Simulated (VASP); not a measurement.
# ZrB2 (P6/mmm) in VASP: vibrations by perturbation theory with PBE

Aim: the vibrations by perturbation theory of ZrB2 with PBE.

Program: VASP 6.6.1. These are calculated values, not measurements. Logs are shortened: lines on timing, memory, paths and dates and some standing lists are left out, and cuts for length are marked.

## Step 1: The cell of the first run

The structure is hexagonal, space group P6/mmm (No. 191). The conventional cell has a = 3.170 Å, b = 3.170 Å, c = 3.533 Å, α = 90.00°, β = 90.00°, γ = 120.00°. Within 3.6 Å of Zr (site symmetry 6/mmm) lie 12 B at 2.54 Å and 8 Zr at 3.17 to 3.53 Å. Within 2.4 Å of B (site symmetry -6m2) lie 3 B at 1.83 Å.

## Step 2: Vibrations by perturbation theory, PBE

INCAR reads:

```
ALGO = Normal
EDIFF = 1E-8
ENCUT = 500
GGA = PE
GGA_COMPAT = F
IBRION = 8
ISIF = 2
ISMEAR = 1
LASPH = T
LCHARG = F
LREAL = F
LWAVE = F
NBANDS = 16
NELM = 120
NSW = 1
PREC = Accurate
SIGMA = 0.05
```

KPOINTS reads:

```
k-points
0
Gamma
  14 14 10
```

POSCAR reads:

```
ZrB2
1.0
    3.1700000000      0.0000000000      0.0000000000
   -1.5850000000      2.7453010000      0.0000000000
    0.0000000000      0.0000000000      3.5330000000
Zr B
1 2
Direct
    0.0000000000      0.0000000000      0.0000000000
    0.3333333333      0.6666666667      0.5000000000
    0.6666666667      0.3333333333      0.5000000000
```

Potentials or basis: VASP PAW PBE potentials, release 64 (Zr_sv, B).

Run with:

```
$ cat potpaw_PBE.64/Zr_sv/POTCAR potpaw_PBE.64/B/POTCAR > POTCAR
$ mpirun -np 1 vasp_std > vasp.out
```

OUTCAR:

```text
EDIFF = 1E-8
   ENCUT = 500
   GGA = PE
   IBRION = 8
   ISIF = 2
   ISMEAR = 1
   LASPH = T
   LREAL = F
   NELM = 120
   NSW = 1
   PREC = Accurate

 ion  position               nearest neighbor table
   1  0.000  0.000  0.000-   2 2.54   3 2.54   2 2.54   3 2.54   3 2.54   3 2.54   2 2.54   2 2.54
                             3 2.54   3 2.54   2 2.54   2 2.54
   2  0.333  0.667  0.500-   3 1.83   3 1.83   3 1.83   1 2.54   1 2.54   1 2.54   1 2.54   1 2.54
                             1 2.54
   3  0.667  0.333  0.500-   2 1.83   2 1.83   2 1.83   1 2.54   1 2.54   1 2.54   1 2.54   1 2.54
                             1 2.54

  LATTYP: Found a hexagonal cell.
 ALAT       =     3.1700000000
 C/A-ratio  =     1.1145110410

  Lattice vectors:

 A1 = (   3.1700000000,   0.0000000000,   0.0000000000)
 A2 = (  -1.5850000000,   2.7453010000,   0.0000000000)
 A3 = (   0.0000000000,   0.0000000000,   3.5330000000)

Analysis of symmetry for initial positions (statically):
=====================================================================
 Subroutine PRICEL returns:
 Original cell was already a primitive cell.

 Routine SETGRP: Setting up the symmetry group for a
 hexagonal supercell.

 Subroutine GETGRP returns: Found 24 space group operations
 (whereof 24 operations were pure point group operations)
 out of a pool of 24 trial point group operations.

The static configuration has the point symmetry D_6h.

Analysis of symmetry for dynamics (positions and initial velocities):
=====================================================================
 Subroutine PRICEL returns:
 Original cell was already a primitive cell.

 Routine SETGRP: Setting up the symmetry group for a
 hexagonal supercell.

 Subroutine GETGRP returns: Found 24 space group operations
 (whereof 24 operations were pure point group operations)
 out of a pool of 24 trial point group operations.

The dynamic configuration has the point symmetry D_6h.

 Subroutine INISYM returns: Found 24 space group operations
 (whereof 24 operations are pure point group operations),
 and found     1 'primitive' translations

----------------------------------------------------------------------------------------

                                     Primitive cell

  volume of cell :      30.7463

  direct lattice vectors                    reciprocal lattice vectors
     3.170000000  0.000000000  0.000000000     0.315457413  0.182129391  0.000000000
    -1.585000000  2.745301000  0.000000000     0.000000000  0.364258783  0.000000000
     0.000000000  0.000000000  3.533000000     0.000000000  0.000000000  0.283045570

  length of vectors
     3.170000000  3.170000407  3.533000000     0.364258829  0.364258783  0.283045570

  position of ions in fractional coordinates (direct lattice)
     0.000000000  0.000000000  0.000000000
     0.333333333  0.666666667  0.500000000
     0.666666667  0.333333333  0.500000000

  ion indices of the primitive-cell ions
   primitive index   ion index
                 1           1
                 2           2
                 3           3

----------------------------------------------------------------------------------------

 KPOINTS: k-points

Automatic generation of k-mesh.
 Grid dimensions read from file:
 generate k-points for:   14   14   10

[... 100 lines left out ...]
   NGX = 11   NGY = 11   NGZ = 13

--------------------------------------- Ionic step        1  -------------------------------------------

 number of electron      18.0000000 magnetization

 Free energy of the ion-electron system (eV)
  ---------------------------------------------------
  ext. energy  EPLUGINS =         0.00000000
  ---------------------------------------------------
  free energy    TOTEN  =       -24.97751951 eV

  energy without entropy =      -24.97744577  energy(sigma->0) =      -24.97749493

 E-fermi :  10.5346     XC(G=0): -12.4433

 val. band max:       10.5209555322   @ k =   0.3571   0.2143   0.0000
 cond. band min:      10.5917741538   @ k =   0.2857   0.2143   0.0000
 fundamental gap:      0.0708186217
 Fermi energy:        10.5346273510

 k-point     1 :       0.0000    0.0000    0.0000
  band No.  band energies     occupation
      1     -38.1065      2.00000
      2     -16.2955      2.00000
      3     -15.7385      2.00000
      4     -15.7385      2.00000
      5      -2.2048      2.00000
      6       7.8958      2.00000
[... 433 lines left out ...]
      3     -16.3188      2.00000
      4     -16.1010      2.00000
      5       2.5474      2.00000
      6       2.6887      2.00000
[... 8 lines left out ...]
     15      21.3879      0.00000
     16      21.8190      0.00000

 [... further k-points ...]

------------------------ aborting loop because EDIFF is reached ----------------------------------------

  FORCE on cell =-STRESS in cart. coord.  units (eV):
  Direction    XX          YY          ZZ          XY          YZ          ZX
  --------------------------------------------------------------------------------------
  -------------------------------------------------------------------------------------
  Total        0.1437360      0.1437360      0.2467619      0.0000000      0.0000000      0.0000000
  in kB        7.4900237      7.4900262     12.8586607      0.0000000      0.0000000      0.0000000
  external PRESSURE =       9.2795702 kB  Pullay stress =       0.0000000 kB

 VOLUME and BASIS-vectors are now :
 -----------------------------------------------------------------------------
  energy-cutoff  :      500.00
  volume of cell :       30.75
      direct lattice vectors                 reciprocal lattice vectors
     3.170000000  0.000000000  0.000000000     0.315457413  0.182129391  0.000000000
    -1.585000000  2.745301000  0.000000000     0.000000000  0.364258783  0.000000000
     0.000000000  0.000000000  3.533000000     0.000000000  0.000000000  0.283045570

 POSITION                                       TOTAL-FORCE (eV/Angst)
 -----------------------------------------------------------------------------------
      0.00000      0.00000      0.00000         0.000000      0.000000      0.000000
     -0.00000      1.83020      1.76650        -0.000000      0.000000      0.000000
      1.58500      0.91510      1.76650         0.000000     -0.000000      0.000000
 -----------------------------------------------------------------------------------
    total drift:                               -0.000000      0.000000      0.000000

  FREE ENERGIE OF THE ION-ELECTRON SYSTEM (eV)
  ---------------------------------------------------
  free  energy   TOTEN  =       -24.9775195085 eV

  energy  without entropy=      -24.9774457669  energy(sigma->0) =      -24.97749493

[... ionic steps 2 to 3 ...]

--------------------------------------- Ionic step        4  -------------------------------------------

------------------------ aborting loop because EDIFF is reached ----------------------------------------
[... 11 lines left out ...]
[... ionic steps 8 to 8 ...]

--------------------------------------- Ionic step        9  -------------------------------------------

 Free energy of the ion-electron system (eV)
  ---------------------------------------------------
  ---------------------------------------------------
  free energy    TOTEN  =        -0.04496195 eV

  energy without entropy =       -0.04496195

------------------------ aborting loop because EDIFF is reached ----------------------------------------

 INTERNAL STRAIN TENSOR  FOR ION    2  DIRECTION 3   (eV/Angst):
 -----------------------------------------------------------------------------
    -0.00272  0.00000  0.00000
     0.00000 -0.00272 -0.00000
     0.00000  0.00000  0.00145

 INTERNAL STRAIN TENSOR FOR ION    3 for displacements in x,y,z  (eV/Angst):
          X           Y           Z          XY          YZ          ZX
  --------------------------------------------------------------------------------
  x    -0.00000    -0.00000     0.00000    -1.80715     0.00000     0.00000
  y    -1.80715     1.80715    -0.00000     0.00000     0.00000     0.00000
  z     0.00000     0.00000     0.00000    -0.00000     0.00000     0.00000

 SECOND DERIVATIVES (NOT SYMMETRIZED)
 ------------------------------------
               1X          1Y          1Z          2X          2Y          2Z          3X          3Y          3Z
  1X   -13.112713    0.000000    0.000000    6.556356    0.000000    0.000000    6.556356    0.000000    0.000000
  1Y     0.000000  -13.112717    0.000000    0.000000    6.556359    0.000000    0.000000    6.556359    0.000000
  1Z     0.000000    0.000000  -14.354043    0.000000    0.000000    7.177021   -0.000000    0.000000    7.177021
  2X     6.550668    0.000000    0.000000  -14.796607    0.000000    0.000000    8.245938    0.000000    0.000000
  2Y     0.000000    6.550670    0.000000    0.000000  -14.796612    0.000000    0.000000    8.245941    0.000000
  2Z     0.000000    0.000000    7.171666    0.000000   -0.000000   -9.884865    0.000000   -0.000000    2.713199
  3X     6.550668    0.000000    0.000000    8.245938    0.000000    0.000000  -14.796607    0.000000    0.000000
  3Y     0.000000    6.550670    0.000000    0.000000    8.245941    0.000000    0.000000  -14.796612    0.000000
  3Z     0.000000    0.000000    7.171666    0.000000   -0.000000    2.713199    0.000000   -0.000000   -9.884865

 Eigenvectors and eigenvalues of the dynamical matrix
 ----------------------------------------------------

   1 f  =   22.823544 THz   143.404559 2PiTHz  761.311494 cm-1    94.390553 meV
             X         Y         Z           dx          dy          dz
      0.000000  0.000000  0.000000    -0.000000    0.000000    0.000000
     -0.000000  1.830201  1.766500     0.000000    0.707107   -0.000000
      1.585000  0.915100  1.766500    -0.000000   -0.707107    0.000000
[... 43 lines left out ...]
   9 f/i=    0.002312 THz     0.014530 2PiTHz    0.077137 cm-1     0.009564 meV
             X         Y         Z           dx          dy          dz
      0.000000  0.000000  0.000000    -0.004612   -0.899021   -0.000000
     -0.000000  1.830201  1.766500    -0.001588   -0.309625   -0.000000
      1.585000  0.915100  1.766500    -0.001588   -0.309625   -0.000000

--------------------------------------------------------------------------------------------------------

 ELASTIC MODULI CONTR FROM IONIC RELAXATION (kBar)
 Direction    XX          YY          ZZ          XY          YZ          ZX
 --------------------------------------------------------------------------------
 XX         -14.7708     14.7708     -0.0000      0.0000      0.0000      0.0000
 YY          14.7708    -14.7708      0.0000     -0.0000      0.0000      0.0000
 ZZ          -0.0000      0.0000     -0.0000      0.0000      0.0000      0.0000
 XY           0.0000     -0.0000      0.0000    -14.7708      0.0000      0.0000
 YZ           0.0000      0.0000      0.0000      0.0000      0.0000      0.0000
 ZX           0.0000      0.0000      0.0000      0.0000      0.0000      0.0000
 --------------------------------------------------------------------------------
```

Wall time 29 min (1 thread of Oxide Virtual Turin-like, shared host); peak memory 0.6 GiB.

Results:

```
Highest phonon frequency at Γ : 761 cm⁻¹
```

Phonon frequencies in cm⁻¹ (negative: imaginary):
```
              q point                    frequencies
(0.000, 0.000, 0.000)  0 0 0 452 452 472 563 761 761
```
